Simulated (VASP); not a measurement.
# FeSi (P2_13) in VASP: further runs, part 2 of 2

VASP 6.6.1. Earlier steps stand in the parts before.

## 4. Relaxation of cell and atoms, PBE

File INCAR:

```
  ALGO = Normal
  EDIFF = 1E-7
  EDIFFG = -0.005
  ENCUT = 600
  GGA = PE
  IBRION = 2
  ISIF = 3
  ISMEAR = 0
  LASPH = True
  LCHARG = False
  LREAL = False
  LWAVE = False
  NELM = 80
  NSW = 100
  PREC = Accurate
  SIGMA = 0.01
```

File KPOINTS:

```
k-points
0
Gamma
  8 8 8
```

File POSCAR:

```
FeSi
1.0
    4.4486567288      0.0000000000      0.0000000000
    0.0000000000      4.4486567288      0.0000000000
    0.0000000000      0.0000000000      4.4486567288
Fe Si
4 4
Direct
    0.1354867972      0.1354867972      0.1354867972
    0.3645132028      0.8645132028      0.6354867972
    0.6354867972      0.3645132028      0.8645132028
    0.8645132028      0.6354867972      0.3645132028
    0.8409262439      0.8409262439      0.8409262439
    0.6590737561      0.1590737561      0.3409262439
    0.3409262439      0.6590737561      0.1590737561
    0.1590737561      0.3409262439      0.6590737561
```

Run with:

```console
$ cat potpaw_PBE.64/Fe/POTCAR potpaw_PBE.64/Si/POTCAR > POTCAR
$ mpirun -np 1 vasp_std > vasp.out
```

It took 19 min on 1 thread of Intel Xeon 8259CL, shared host; peak memory 0.29 GiB.

It converged, with:

```
Free energy                           : -58.7812 eV
Relaxed volume                        : 11.00 Å³/atom
Relaxed cell                          : a = 4.448 Å, b = 4.448 Å, c = 4.448 Å, α = 90.00°, β = 90.00°, γ = 90.00°
Space group after relaxing (to 0.1 Å) : P2_13 (No. 198)
Energy gained by relaxing             : 0.2 meV/atom
Ionic steps                           : 9
Pressure after relaxing               : 0.0 GPa
Largest force after relaxing          : 0.004 eV/Å
Band gap on the k mesh                : 0.16 eV (least direct gap 0.17 eV)
```

Forces on the atoms (eV/Å):
```
Fe   0.002  0.002  0.002
Fe  -0.002 -0.002  0.002
Fe   0.002 -0.002 -0.002
Fe  -0.002  0.002 -0.002
Si   0.002  0.002  0.002
Si  -0.002 -0.002  0.002
Si   0.002 -0.002 -0.002
Si  -0.002  0.002 -0.002
```

Step by step:
```csv
step,energy change (eV),largest force (eV/Å),pressure (GPa),volume (Å³)
1,0.0000,0.0843,0.12,88.04
2,-0.0009,0.0264,-0.26,88.15
3,-0.0010,0.0148,-0.34,88.17
4,-0.0011,0.0233,0.29,87.91
5,-0.0012,0.0161,0.02,88.02
6,-0.0012,0.0159,0.02,88.02
7,-0.0011,0.0110,-0.17,88.10
8,-0.0012,0.0158,-0.01,88.02
9,-0.0012,0.0043,0.03,88.01
```

Final structure:
```
Fe Si
1.0
     4.44818    0.00000    0.00000
     0.00000    4.44818    0.00000
     0.00000    0.00000    4.44818
Fe Si
4 4
Direct
  0.13633 0.13633 0.13633
  0.36367 0.86367 0.63633
  0.63633 0.36367 0.86367
  0.86367 0.63633 0.36367
  0.84074 0.84074 0.84074
  0.65926 0.15926 0.34074
  0.34074 0.65926 0.15926
  0.15926 0.34074 0.65926
```

Levels at points of the mesh, in eV from the valence-band top:
```csv
k point,band 21,band 22,band 23,band 24,band 25,band 26,band 27,band 28
"(0.00, 0.00, 0.00)",-0.29,-0.29,-0.04,-0.04,0.66,0.66,0.66,3.03
"(0.50, 0.00, 0.00)",-0.38,-0.38,-0.01,-0.01,0.20,0.20,1.72,1.72
"(0.50, 0.50, 0.00)",-1.01,-1.01,-0.36,-0.36,0.64,0.64,1.30,1.30
"(0.50, 0.50, 0.50)",-0.67,-0.67,-0.67,-0.67,0.50,0.50,0.50,0.50
```

A k mesh can miss the band edges. Spin polarisation is off, so any magnetic state and its effect on volume and gap are missing.

## 5. Relaxation of cell and atoms, PBE

File INCAR:

```
SYSTEM = FeSi
  ALGO = Normal
  EDIFF = 1E-6
  EDIFFG = -0.001
  ENCUT = 600
  GGA = PE
  IBRION = 2
  ISIF = 3
  ISMEAR = 0
  LASPH = .True.
  LCHARG = .False.
  LREAL = .False.
  LWAVE = .False.
  NELM = 60
  NSW = 80
  PREC = Accurate
  SIGMA = 0.01
```

File KPOINTS:

```
k-points
0
Gamma
  8 8 8
  0 0 0
```

File POSCAR:

```
FeSi
1.0
    4.4479696384      0.0000000000      0.0000000000
    0.0000000000      4.4479696384      0.0000000000
    0.0000000000      0.0000000000      4.4479696384
Fe Si
4 4
Direct
    0.1359900668      0.1359900668      0.1359900668
    0.3640099332      0.8640099332      0.6359900668
    0.6359900668      0.3640099332      0.8640099332
    0.8640099332      0.6359900668      0.3640099332
    0.8407102850      0.8407102850      0.8407102850
    0.6592897150      0.1592897150      0.3407102850
    0.3407102850      0.6592897150      0.1592897150
    0.1592897150      0.3407102850      0.6592897150
```

Run with:

```console
$ cat potpaw_PBE.64/Fe/POTCAR potpaw_PBE.64/Si/POTCAR > POTCAR
$ mpirun -np 1 vasp_std > vasp.out
```

Run time: 25 min. Hardware: 1 thread of Intel Xeon 8259CL, shared host; peak memory 0.29 GiB.

The run converged. Its results:

| Quantity | Value |
| --- | --- |
| Free energy | -58.7811 eV |
| Relaxed volume | 11.00 Å³/atom |
| Relaxed cell | a = 4.448 Å, b = 4.448 Å, c = 4.448 Å, α = 90.00°, β = 90.00°, γ = 90.00° |
| Space group after relaxing (to 0.1 Å) | P2_13 (No. 198) |
| Energy gained by relaxing | 0.0 meV/atom |
| Ionic steps | 28 |
| Pressure after relaxing | 0.0 GPa |
| Band gap on the k mesh | 0.16 eV (least direct gap 0.17 eV) |

The path:
```tsv
step	energy change (eV)	largest force (eV/Å)	pressure (GPa)	volume (Å³)
1	0.0000	0.0354	0.12	88.00
2	-0.0001	0.0101	-0.23	88.11
3	-0.0001	0.0152	-0.11	88.09
4	-0.0001	0.0139	-0.16	88.09
5	-0.0002	0.0038	0.02	88.02
6	-0.0002	0.0036	-0.03	88.02
7	-0.0002	0.0036	0.08	88.02
8	-0.0002	0.0028	-0.18	88.09
9	-0.0002	0.0023	-0.08	88.04
10	-0.0002	0.0029	-0.05	88.03
11	-0.0002	0.0033	-0.03	88.03
12	-0.0002	0.0035	-0.03	88.02
13	-0.0002	0.0037	0.03	88.02
14	-0.0002	0.0035	-0.05	88.02
15	-0.0002	0.0036	0.00	88.02
16	-0.0002	0.0036	-0.02	88.02
17	-0.0002	0.0036	-0.02	88.02
18	-0.0002	0.0016	0.01	88.01
19	-0.0002	0.0015	0.04	88.01
20	-0.0002	0.0007	-0.02	88.03
21	-0.0002	0.0009	-0.02	88.02
22	-0.0002	0.0011	-0.01	88.02
23	-0.0002	0.0013	0.00	88.02
24	-0.0002	0.0012	-0.02	88.02
25	-0.0002	0.0013	0.02	88.02
26	-0.0002	0.0013	-0.01	88.02
27	-0.0002	0.0013	0.00	88.02
28	-0.0002	0.0008	-0.01	88.02
```

Final structure:
```
Fe Si
1.0
     4.44823    0.00000    0.00000
     0.00000    4.44823    0.00000
     0.00000    0.00000    4.44823
Fe Si
4 4
Direct
  0.13637 0.13637 0.13637
  0.36363 0.86363 0.63637
  0.63637 0.36363 0.86363
  0.86363 0.63637 0.36363
  0.84077 0.84077 0.84077
  0.65923 0.15923 0.34077
  0.34077 0.65923 0.15923
  0.15923 0.34077 0.65923
```

Levels at points of the mesh, in eV from the valence-band top:
```csv
k point,band 21,band 22,band 23,band 24,band 25,band 26,band 27,band 28
"(0.00, 0.00, 0.00)",-0.29,-0.29,-0.04,-0.04,0.66,0.66,0.66,3.03
"(0.50, 0.00, 0.00)",-0.38,-0.38,-0.01,-0.01,0.20,0.20,1.72,1.72
"(0.50, 0.50, 0.00)",-1.01,-1.01,-0.36,-0.36,0.64,0.64,1.30,1.30
"(0.50, 0.50, 0.50)",-0.67,-0.67,-0.67,-0.67,0.50,0.50,0.50,0.50
```

## 6. Relaxation of the atoms, PBE (9.68 Å³/atom)

This run uses another cell than the first one, of 9.68 Å³/atom.

File INCAR:

```
SYSTEM = FeSi
PREC     = Accurate       ! precision mode
ENCUT    = 520            ! plane-wave cutoff, eV
EDIFF    = 1E-6           ! SCF threshold, eV
ISMEAR   = 0              ! smearing method
SIGMA    = 0.01           ! smearing width, eV
LREAL    = .False.        ! projectors in reciprocal space
LASPH    = .True.         ! aspherical terms in the spheres
NELM     = 100            ! most SCF steps
ALGO     = Normal         ! electronic algorithm
ISIF     = 2              ! what is computed and relaxed
LWAVE    = .False.        ! write WAVECAR
LCHARG   = .False.        ! write CHGCAR
GGA      = PE             ! functional
IBRION   = 2              ! ionic algorithm
NSW      = 50             ! ionic steps
EDIFFG   = -0.01          ! ionic threshold
```

File KPOINTS:

```
Automatic mesh
0
Gamma
  8 8 8
  0 0 0
```

File POSCAR:

```
FeSi
1.0
    4.2624180130      0.0000000000      0.0000000000
    0.0000000000      4.2624180130      0.0000000000
    0.0000000000      0.0000000000      4.2624180130
Fe Si
4 4
Direct
    0.1395993757      0.1395993757      0.1395993757
    0.3604006243      0.8604006243      0.6395993757
    0.6395993757      0.3604006243      0.8604006243
    0.8604006243      0.6395993757      0.3604006243
    0.8423400063      0.8423400063      0.8423400063
    0.6576599937      0.1576599937      0.3423400063
    0.3423400063      0.6576599937      0.1576599937
    0.1576599937      0.3423400063      0.6576599937
```

Potentials or basis: VASP PAW PBE potentials, release 64 (Fe, Si).

Run with:

```console
$ cat potpaw_PBE.64/Fe/POTCAR potpaw_PBE.64/Si/POTCAR > POTCAR
$ mpirun -np 1 vasp_std > vasp.out
```

It used 110 s of CPU time on 1 thread of Intel Xeon 8481C (shared host).

The run converged. Its results:

- Free energy: -57.6694 eV
- Energy gained by relaxing: 0.5 meV/atom
- Ionic steps: 3
- Pressure after relaxing: 38.0 GPa
- Band gap on the k mesh: 0.15 eV (least direct gap 0.17 eV)

The path:
| step | energy change (eV) | largest force (eV/Å) | pressure (GPa) |
| --- | --- | --- | --- |
| 1 | 0.0000 | 0.1748 | 38.31 |
| 2 | -0.0037 | 0.0174 | 38.00 |
| 3 | -0.0037 | 0.0019 | 38.02 |

Final structure:
```
Fe Si
1.0
     4.26242    0.00000    0.00000
     0.00000    4.26242    0.00000
     0.00000    0.00000    4.26242
Fe Si
4 4
Direct
  0.14087 0.14087 0.14087
  0.35913 0.85913 0.64087
  0.64087 0.35913 0.85913
  0.85913 0.64087 0.35913
  0.84279 0.84279 0.84279
  0.65721 0.15721 0.34279
  0.34279 0.65721 0.15721
  0.15721 0.34279 0.65721
```

Levels at points of the mesh, in eV from the valence-band top:
```csv
k point,band 21,band 22,band 23,band 24,band 25,band 26,band 27,band 28
"(0.00, 0.00, 0.00)",-0.36,-0.36,-0.08,-0.08,0.79,0.79,0.79,3.68
"(0.50, 0.00, 0.00)",-0.48,-0.48,0.00,0.00,0.20,0.20,1.99,1.99
"(0.50, 0.50, 0.00)",-1.20,-1.20,-0.44,-0.44,0.73,0.73,1.55,1.55
"(0.50, 0.50, 0.50)",-0.84,-0.84,-0.84,-0.84,0.57,0.57,0.57,0.57
```

A k mesh can miss the band edges. Spin polarisation is off, so any magnetic state and its effect on volume and gap are missing.

## 7. Overview

| task | cell | cutoff (eV) | gap on the mesh (eV) | pressure (GPa) | relaxed volume (Å³/atom) |
| --- | --- | --- | --- | --- | --- |
| single point | a = 4.448 Å, 8 atoms, atomic positions A | 520 | 0.16 | 0.2 | - |
| relaxation of cell and atoms | relaxed from a = 4.449 Å, 8 atoms, atomic positions B | 600 | 0.16 | 0.0 | 11.00 |
| relaxation of cell and atoms | relaxed from a = 4.448 Å, 8 atoms, atomic positions A | 600 | 0.16 | 0.0 | 11.00 |
| relaxation of the atoms | atoms relaxed from a = 4.262 Å, 8 atoms, atomic positions C | 520 | 0.15 | 38.0 | - |

Alike in all rows: level PBE; potentials or basis VASP PAW PBE potentials, release 64 (Fe, Si); no spin polarisation; k mesh 8 × 8 × 8; smearing gaussian 0.01 eV.

Absolute energies hang on the potentials; compare differences alone.
